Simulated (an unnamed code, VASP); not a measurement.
**Pb in VASP and in the unnamed code**

Contents of INCAR:

```
SYSTEM = Pb
  PREC = Accurate
  ENCUT = 520
  EDIFF = 1E-7
  ISMEAR = -1
  SIGMA = 0.2
  LREAL = .False.
  LASPH = .True.
  NELM = 60
  ALGO = Normal
  ISIF = 2
  LWAVE = .False.
  LCHARG = .False.
  GGA = CA
  NBANDS = 13
```

File KPOINTS:

```
regular mesh
0
Gamma
  11 11 11
  0 0 0
```

The input POSCAR:

```
Pb
1.0
    0.0000000000      2.4375492138      2.4375492138
    2.4375492138      0.0000000000      2.4375492138
    2.4375492138      2.4375492138      0.0000000000
Pb
1
Direct
    0.0000000000      0.0000000000      0.0000000000
```

Input for the unnamed code:

```yaml
crystal:
  lattice:
    - [0.0, 2.4375492138, 2.4375492138]
    - [2.4375492138, 0.0, 2.4375492138]
    - [2.4375492138, 2.4375492138, 0.0]
  atoms:
    - { symbol: Pb, position: [0.0, 0.0, 0.0] }
hamiltonian:
  xc: lda
  pseudopotentials:
    kind: paw
    paw:
      Pb: "pseudopotentials/Pb.paw"
basis:
  ecutwfc: 420
  fft_grid_basis: typed
kpoints:
  mp_grid: { grid: [11, 11, 11], shift: [0, 0, 0] }
magnetization:
  spin_polarized: false
scf:
  occupations: { method: fermi_dirac, width: 0.2 }
  lower_state_search: "off"
output:
  stress: true
```

Alike in both runs: task single point; functional LDA; k mesh 11 × 11 × 11; occupations fermi-dirac, width 0.2 eV; no spin polarisation.

```csv
,VASP,unnamed code
version,VASP 6.6.1,unnamed code
potentials or method,"VASP PAW LDA potentials, release 64 (Pb_d), cutoff 520 eV","plane waves (420 eV) with PAW, scalar-relativistic"
valence electrons in the cell,14,14
```

```tsv
	VASP	unnamed code	unnamed code less VASP
pressure (GPa)	0.3	0.2	-0.07
```

LDA's correlation is that of Perdew and Zunger in VASP and of Perdew and Wang (1992) in the unnamed code.

Spin-orbit coupling is off throughout.

How long it took:

|  | VASP | unnamed code |
| --- | --- | --- |
| wall time | not given | 1 s |
| run on | 1 core | 2 threads |
| processor | Intel Xeon Platinum 8375C (Ice Lake) | Arm Neoverse N1 |
| launch command | `mpirun -np 1 vasp_std > vasp.out` | `dft run input.yaml --threads 2 --pin off --max-ram 5120MiB --backend cpu --events-out ev --progress --plain --runs-dir out` |

Each time is that of a single run on a host shared with other jobs, which can slow it. A run may also have computed things that aren't shown. The unnamed code was a development build.
